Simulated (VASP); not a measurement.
# ZnS (F-43m) in VASP: single point with r2SCAN

Aim: the single point of ZnS with r2SCAN.

All numbers are computed with VASP 6.6.1; they aren't measurements. Logs are shortened: lines on timing, memory, paths and dates and some standing lists are left out, and cuts for length are marked.

**The experiment to reproduce.**

“Electronic, vibrational, and thermodynamic properties of ZnS (zincblende and rocksalt structure)”, 2009, arxiv:0911.5022 quotes, for a bulk crystal of ZnS at 19 K: band gap 3.85 eV (direct).

The runs below are set against these values where they give the same quantity.

**1. The cell of the first run**

The structure is cubic, space group F-43m (No. 216). Conventional cell: a = 5.404 Å, b = 5.404 Å, c = 5.404 Å, α = 90.00°, β = 90.00°, γ = 90.00°. Zn (site symmetry -43m) has 4 S at 2.34 Å within 3.1 Å. Within 3.1 Å of S (site symmetry -43m) lie 4 Zn at 2.34 Å.

**2. Single point, r2SCAN**

POSCAR reads:

```
ZnS
1.0
    0.0000000000      2.7020000000      2.7020000000
    2.7020000000      0.0000000000      2.7020000000
    2.7020000000      2.7020000000      0.0000000000
Zn S
1 1
Direct
    0.2500000000      0.2500000000      0.2500000000
    0.0000000000      0.0000000000      0.0000000000
```

INCAR.step1 reads:

```
SYSTEM = ZnS
PREC = Accurate ; ENCUT = 550
ISMEAR = 0 ; SIGMA = 0.01
LREAL = .FALSE. ; LASPH = .TRUE.
NELM = 120 ; NBANDS = 16
GGA = PE ; ALGO = Normal
EDIFF = 1E-5 ; LWAVE = .TRUE.
LCHARG = .FALSE. ; GGA_COMPAT = .FALSE.
```

INCAR.step2 reads:

```
SYSTEM = ZnS
PREC = Accurate ; ENCUT = 550
EDIFF = 1E-6 ; ISMEAR = 0
SIGMA = 0.01 ; LREAL = .FALSE.
LASPH = .TRUE. ; NELM = 120
ALGO = Normal ; ISIF = 2
LWAVE = .FALSE. ; LCHARG = .FALSE.
METAGGA = R2SCAN ; LMIXTAU = .TRUE.
NBANDS = 16 ; ISTART = 1
GGA_COMPAT = .FALSE.
```

KPOINTS reads:

```
Automatic mesh
0
G
  7 7 7
  0 0 0
```

Potentials or basis: VASP PAW PBE potentials, release 64 (Zn, S).

Run with:

```sh
$ cat potpaw_PBE.64/Zn/POTCAR potpaw_PBE.64/S/POTCAR > POTCAR
$ cp INCAR.step1 INCAR
$ mpirun -np 1 vasp_std > vasp.out
$ cp INCAR.step2 INCAR
$ mpirun -np 1 vasp_std > vasp.out
```

OUTCAR:

```text
SYSTEM = ZnS
   PREC = Accurate
   ENCUT = 550
   EDIFF = 1E-6
   ISMEAR = 0
   LREAL = .FALSE.
   LASPH = .TRUE.
   NELM = 120
   ISIF = 2
   METAGGA = R2SCAN
   ISTART = 1

 ion  position               nearest neighbor table
   1  0.250  0.250  0.250-   2 2.34   2 2.34   2 2.34   2 2.34
   2  0.000  0.000  0.000-   1 2.34   1 2.34   1 2.34   1 2.34

  LATTYP: Found a face centered cubic cell.
 ALAT       =     5.4040000000

  Lattice vectors:

 A1 = (   0.0000000000,   2.7020000000,   2.7020000000)
 A2 = (   2.7020000000,   0.0000000000,   2.7020000000)
 A3 = (   2.7020000000,   2.7020000000,   0.0000000000)

Analysis of symmetry for initial positions (statically):
=====================================================================
 Subroutine PRICEL returns:
 Original cell was already a primitive cell.

 Routine SETGRP: Setting up the symmetry group for a
 face centered cubic supercell.

 Subroutine GETGRP returns: Found 24 space group operations
 (whereof 24 operations were pure point group operations)
 out of a pool of 48 trial point group operations.

The static configuration has the point symmetry T_d .

Analysis of symmetry for dynamics (positions and initial velocities):
=====================================================================
 Subroutine PRICEL returns:
 Original cell was already a primitive cell.

 Routine SETGRP: Setting up the symmetry group for a
 face centered cubic supercell.

 Subroutine GETGRP returns: Found 24 space group operations
 (whereof 24 operations were pure point group operations)
 out of a pool of 48 trial point group operations.

The dynamic configuration has the point symmetry T_d .

 Subroutine INISYM returns: Found 24 space group operations
 (whereof 24 operations are pure point group operations),
 and found     1 'primitive' translations

----------------------------------------------------------------------------------------

                                     Primitive cell

  volume of cell :      39.4535

  direct lattice vectors                    reciprocal lattice vectors
     0.000000000  2.702000000  2.702000000    -0.185048113  0.185048113  0.185048113
     2.702000000  0.000000000  2.702000000     0.185048113 -0.185048113  0.185048113
     2.702000000  2.702000000  0.000000000     0.185048113  0.185048113 -0.185048113

  length of vectors
     3.821205046  3.821205046  3.821205046     0.320512733  0.320512733  0.320512733

  position of ions in fractional coordinates (direct lattice)
     0.250000000  0.250000000  0.250000000
     0.000000000  0.000000000  0.000000000

  ion indices of the primitive-cell ions
   primitive index   ion index
                 1           1
                 2           2

----------------------------------------------------------------------------------------

 KPOINTS: Automatic mesh

Automatic generation of k-mesh.
 Grid dimensions read from file:
 generate k-points for:    7    7    7

 Generating k-lattice:

  Cartesian coordinates                     Fractional coordinates (reciprocal lattice)
    -0.026435445  0.026435445  0.026435445     0.142857143  0.000000000  0.000000000
     0.026435445 -0.026435445  0.026435445     0.000000000  0.142857143  0.000000000
     0.026435445  0.026435445 -0.026435445     0.000000000  0.000000000  0.142857143

  Length of vectors
     0.045787533  0.045787533  0.045787533

  Shift w.r.t. Gamma in fractional coordinates (k-lattice)
     0.000000000  0.000000000  0.000000000

 Subroutine IBZKPT returns following result:
 ===========================================

 Found     20 irreducible k-points:

 Following reciprocal coordinates:
            Coordinates               Weight
  0.000000  0.000000  0.000000      1.000000
  0.142857  0.000000  0.000000      8.000000
  0.285714  0.000000  0.000000      8.000000
  0.428571  0.000000  0.000000      8.000000
  0.142857  0.142857  0.000000      6.000000
  0.285714  0.142857  0.000000     24.000000
[... 12 lines left out ...]
 -0.428571  0.428571  0.142857     24.000000
 -0.285714  0.428571  0.142857     24.000000
   k-points           NKPTS =     20   k-points in BZ     NKDIM =     20   number of bands    NBANDS=     16
   number of dos      NEDOS =    301   number of ions     NIONS =      2
   total plane-waves  NPLWV =  27000
   dimension x,y,z NGX =    30 NGY =   30 NGZ =   30
   dimension x,y,z NGXF=    60 NGYF=   60 NGZF=   60
   ions per type =               1   1
   NGX,Y,Z   is equivalent  to a cutoff of  13.05, 13.05, 13.05 a.u.
   NGXF,Y,Z  is equivalent  to a cutoff of  26.10, 26.10, 26.10 a.u.
 SYSTEM =  ZnS
   PREC   = accura    normal or accurate (medium, high low for compatibility)
   ISTART =      1    job   : 0-new  1-cont  2-samecut
   ICHARG =      0    charge: 1-file 2-atom 10-const
   ISPIN  =      1    spin polarized calculation?
   LNONCOLLINEAR =      F non collinear calculations
   LSORBIT =      F    spin-orbit coupling
   LASPH  =      T    aspherical Exc in radial PAW
   ENCUT  =  550.0 eV  40.42 Ry    6.36 a.u.   7.31  7.31  7.31*2*pi/ulx,y,z
   NELM   =    120;   NELMIN=  2; NELMDL=  0     # of ELM steps
   EDIFF  = 0.1E-05   stopping-criterion for ELM
   LREAL  =      F    real-space projection
   EDIFFG = 0.1E-04   stopping-criterion for IOM
   NSW    =      0    number of steps for IOM
   IBRION =     -1    ionic relax: 0-MD 1-quasi-New 2-CG
   NFREE  =      0    steps in history (QN), initial steepest desc. (CG)
   ISIF   =      2    stress and relaxation
   ISYM   =      2    0-nonsym 1-usesym 2-fastsym
   POTIM  = 0.5000    time-step for ionic-motion
   TEBEG  =    0.0;   TEEND  =   0.0 temperature during run
   PSTRESS=    0.0 pullay stress
   NELECT =      18.0000    total number of electrons
   NUPDOWN=      -1.0000    fix difference up-down
   EMIN   =  10.00;   EMAX   =-10.00  energy-range for DOS
   EFERMI =   0.00;   METHOD = LEGACY
   ISMEAR =     0;   SIGMA  =   0.01  broadening in eV -4-tet -1-fermi 0-gaus
   EFERMI_NEDOS =   21; number of points for ismear=-14 and -15
   IALGO  =     38    algorithm
   IMIX   =      4    mixing-type and parameters
     AMIX     =   0.40;   BMIX     =  1.00
     AMIX_MAG =   1.60;   BMIX_MAG =  1.00
  volume/ion in A,a.u.               =      19.73       133.12
  Fermi-wavevector in a.u.,A,eV,Ry     =   1.260290  2.381602 21.610537  1.588330
  Thomas-Fermi vector in A             =   2.393807
   LORBIT       =      0    0 simple, 1 ext, 2 COOP (PROOUT), +10 PAW based schemes
   METAGGA = R2SCAN    functional components
   LHFCALC =     F    Hartree Fock is set to
   AEXX    =    0.0000 exact exchange contribution
   IVDW    =     0    specifies the selected vdW correction
   LEPSILON=     F    determine dielectric tensor
   LRPA    =     F    only Hartree local field effects (RPA)
 non-spin polarized calculation
 Gauss-broadening in eV      SIGMA  =   0.01
  energy-cutoff  :      550.00
  volume of cell :       39.45
 maximum number of plane-waves:      1173
 NGX is ok and might be reduce to    30

 number of electron      18.0000017 magnetization

 Free energy of the ion-electron system (eV)
  ---------------------------------------------------
  ext. energy  EPLUGINS =         0.00000000
  ---------------------------------------------------
  free energy    TOTEN  =       -18.86519545 eV

  energy without entropy =      -18.86519545  energy(sigma->0) =      -18.86519545

 E-fermi :   1.9072     XC(G=0): -10.2840

 val. band max:        1.8310845634   @ k =   0.0000   0.0000   0.0000
 cond. band min:       4.5054659712   @ k =   0.0000   0.0000   0.0000
 fundamental gap:      2.6743814078
 Fermi energy:         1.9071580586

 k-point     1 :       0.0000    0.0000    0.0000
  band No.  band energies     occupation
      1     -11.8438      2.00000
      2      -4.6681      2.00000
      3      -4.6681      2.00000
      4      -4.6681      2.00000
      5      -4.1228      2.00000
      6      -4.1228      2.00000
[... 8 lines left out ...]
     15      14.1351      0.00000
     16      14.3687      0.00000

 k-point     2 :       0.1429    0.0000    0.0000
  band No.  band energies     occupation
      1     -11.6894      2.00000
      2      -4.6617      2.00000
      3      -4.6398      2.00000
      4      -4.6398      2.00000
      5      -4.1246      2.00000
      6      -4.1246      2.00000
[... 8 lines left out ...]
     15      13.4272      0.00000
     16      15.2268      0.00000

 k-point     3 :       0.2857    0.0000    0.0000
  band No.  band energies     occupation
      1     -11.3070      2.00000
      2      -4.5830      2.00000
      3      -4.5830      2.00000
      4      -4.5682      2.00000
      5      -4.1177      2.00000
      6      -4.1177      2.00000
[... 8 lines left out ...]
     15      13.5419      0.00000
     16      14.4283      0.00000

 k-point     4 :       0.4286    0.0000    0.0000
  band No.  band energies     occupation
      1     -10.9545      2.00000
      2      -4.5475      2.00000
      3      -4.5475      2.00000
      4      -4.1844      2.00000
      5      -4.0976      2.00000
      6      -4.0976      2.00000
[... 8 lines left out ...]
     15      15.2637      0.00000
     16      15.2637      0.00000

 k-point     5 :       0.1429    0.1429    0.0000
  band No.  band energies     occupation
      1     -11.6378      2.00000
      2      -4.6894      2.00000
      3      -4.6148      2.00000
      4      -4.6148      2.00000
      5      -4.1437      2.00000
      6      -4.1082      2.00000
[... 8 lines left out ...]
     15      14.4104      0.00000
     16      16.0631      0.00000

 k-point     6 :       0.2857    0.1429    0.0000
  band No.  band energies     occupation
      1     -11.3296      2.00000
      2      -4.6624      2.00000
      3      -4.5523      2.00000
      4      -4.5464      2.00000
      5      -4.1482      2.00000
      6      -4.0950      2.00000
[... 8 lines left out ...]
     15      14.5682      0.00000
     16      16.2714      0.00000

 k-point     7 :       0.4286    0.1429    0.0000
  band No.  band energies     occupation
      1     -10.9570      2.00000
      2      -4.5649      2.00000
      3      -4.5075      2.00000
      4      -4.3576      2.00000
      5      -4.0896      2.00000
      6      -4.0851      2.00000
[... 8 lines left out ...]
     15      15.7914      0.00000
     16      15.8778      0.00000

 k-point     8 :      -0.4286    0.1429    0.0000
  band No.  band energies     occupation
      1     -10.8299      2.00000
      2      -4.5380      2.00000
      3      -4.5051      2.00000
      4      -4.1559      2.00000
      5      -4.1018      2.00000
      6      -3.9212      2.00000
[... 8 lines left out ...]
     15      14.9453      0.00000
     16      16.1891      0.00000

 k-point     9 :      -0.2857    0.1429    0.0000
  band No.  band energies     occupation
      1     -11.0751      2.00000
      2      -4.5478      2.00000
      3      -4.5429      2.00000
      4      -4.4572      2.00000
      5      -4.1348      2.00000
      6      -4.0821      2.00000
[... 8 lines left out ...]
     15      15.4930      0.00000
     16      16.0640      0.00000
[... 96 lines left out ...]
 k-point    15 :       0.4286    0.4286    0.0000
  band No.  band energies     occupation
      1     -10.6550      2.00000
      2      -4.6742      2.00000
      3      -4.3307      2.00000
      4      -4.3307      2.00000
      5      -4.0490      2.00000
      6      -3.9964      2.00000
[... 8 lines left out ...]
     15      16.0274      0.00000
     16      17.8918      0.00000

 k-point    16 :      -0.4286    0.4286    0.0000
  band No.  band energies     occupation
      1     -10.5812      2.00000
      2      -4.6178      2.00000
      3      -4.3288      2.00000
      4      -4.2933      2.00000
      5      -4.0613      2.00000
      6      -3.8422      2.00000
[... 8 lines left out ...]
     15      15.8549      0.00000
     16      17.4585      0.00000

 k-point    17 :       0.4286    0.2857    0.1429
  band No.  band energies     occupation
      1     -11.0212      2.00000
      2      -4.6010      2.00000
      3      -4.5028      2.00000
      4      -4.4403      2.00000
      5      -4.1317      2.00000
      6      -4.0756      2.00000
[... 8 lines left out ...]
     15      16.0339      0.00000
     16      17.6355      0.00000

 k-point    18 :      -0.4286    0.2857    0.1429
  band No.  band energies     occupation
      1     -10.7483      2.00000
      2      -4.5269      2.00000
      3      -4.4628      2.00000
      4      -4.2351      2.00000
      5      -4.1051      2.00000
      6      -3.9510      2.00000
[... 8 lines left out ...]
     15      15.8289      0.00000
     16      17.3170      0.00000

 k-point    19 :      -0.4286    0.4286    0.1429
  band No.  band energies     occupation
      1     -10.6357      2.00000
      2      -4.5765      2.00000
      3      -4.3779      2.00000
      4      -4.2867      2.00000
      5      -4.0808      2.00000
      6      -3.8932      2.00000
[... 8 lines left out ...]
     15      16.5692      0.00000
     16      17.4726      0.00000

 k-point    20 :      -0.2857    0.4286    0.1429
  band No.  band energies     occupation
      1     -10.6008      2.00000
      2      -4.5267      2.00000
      3      -4.3866      2.00000
      4      -4.1930      2.00000
      5      -4.1385      2.00000
      6      -3.7617      2.00000
[... 8 lines left out ...]
     15      15.7089      0.00000
     16      18.0042      0.00000

------------------------ aborting loop because EDIFF is reached ----------------------------------------

  FORCE on cell =-STRESS in cart. coord.  units (eV):
  Direction    XX          YY          ZZ          XY          YZ          ZX
  --------------------------------------------------------------------------------------
  -------------------------------------------------------------------------------------
  Total       -0.1593563     -0.1593563     -0.1593563      0.0000000      0.0000000      0.0000000
  in kB       -6.4713351     -6.4713351     -6.4713351      0.0000000      0.0000000      0.0000000
  external PRESSURE =      -6.4713351 kB  Pullay stress =       0.0000000 kB

 VOLUME and BASIS-vectors are now :
 -----------------------------------------------------------------------------
  energy-cutoff  :      550.00
  volume of cell :       39.45
      direct lattice vectors                 reciprocal lattice vectors
     0.000000000  2.702000000  2.702000000    -0.185048113  0.185048113  0.185048113
     2.702000000  0.000000000  2.702000000     0.185048113 -0.185048113  0.185048113
     2.702000000  2.702000000  0.000000000     0.185048113  0.185048113 -0.185048113

 POSITION                                       TOTAL-FORCE (eV/Angst)
 -----------------------------------------------------------------------------------
      1.35100      1.35100      1.35100        -0.000000      0.000000      0.000000
      0.00000      0.00000      0.00000         0.000000     -0.000000     -0.000000
 -----------------------------------------------------------------------------------
    total drift:                                0.000001      0.000001      0.000001

  FREE ENERGIE OF THE ION-ELECTRON SYSTEM (eV)
  ---------------------------------------------------
  free  energy   TOTEN  =       -18.8651954507 eV

  energy  without entropy=      -18.8651954507  energy(sigma->0) =      -18.86519545
```

Wall time 65 s (1 thread of Intel Xeon (Emerald Rapids), shared host); peak memory 0.17 GiB.

What came out:

* Free energy: -18.8652 eV
* Pressure: -0.6 GPa
* Band gap on the k mesh: 2.67 eV

Caveat: the PAW data sets were made with another functional, which shifts forces and pressure a little.

**3. Against experiment**

Step 2. Against the measured gap of ZnS, 3.85 eV (direct; 19 K; quoted in “Electronic, vibrational, and thermodynamic properties of ZnS (zincblende and rocksalt structure)”, 2009, arxiv:0911.5022), the calculated 2.67 eV is off by -1.18 eV. The value is that of r2SCAN, without temperature or zero-point motion.
